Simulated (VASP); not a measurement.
InReS4, 6 atoms in the cell. Symmetry: P4/mmm, No. 123, tetragonal system. The conventional cell has a = 4.279 Å, b = 4.279 Å, c = 6.051 Å, α = 90.00°, β = 90.00°, γ = 90.00°. Within 3.6 Å of In (site symmetry 4/mmm) lie 8 S at 2.70 Å. Within 3.4 Å of Re (site symmetry 4/mmm) lie 8 S at 2.54 Å. Within 3.4 Å of S (site symmetry 2mm) lie 2 Re at 2.54 Å and 2 In at 2.70 Å and 6 S at 2.74 to 3.31 Å. The cell was generated, and may not be a known phase.

| Item | Value |
| --- | --- |
| Program | VASP 6.6.1 |
| Task | relaxation of cell and atoms |
| Functional | PBE |
| Potentials or basis | VASP PAW PBE potentials, release 64 (In_d, Re, S) |
| Cutoff | 600 eV |
| k mesh | 4 × 4 × 4 |
| Occupations | gaussian, width 0.1 eV |
| Spin | collinear spin |
| Starting moments | [0.0, 1.0, 0.0, 0.0, 0.0, 0.0] μB |
| Dipole correction | no |
| Further INCAR settings | ALGO = Normal; EDIFF = 1e-06; IBRION = 2; EDIFFG = -0.04; NSW = 90; ISIF = 3 |

Potentials or basis: VASP PAW PBE potentials, release 64 (In_d, Re, S).

The run is started by

```sh
$ cat potpaw_PBE.64/In_d/POTCAR potpaw_PBE.64/Re/POTCAR potpaw_PBE.64/S/POTCAR > POTCAR
$ mpirun -np 1 vasp_std > vasp.out
```

Hardware: 1 thread of Intel Xeon 8259CL, with other jobs on the host.

Q: Estimate the wall time of this run.

A: It took 9.5 min on 1 thread of Intel Xeon 8259CL (shared host), peak memory 0.36 GiB. Counts: scf iterations 60, k points 18, ion steps 6.
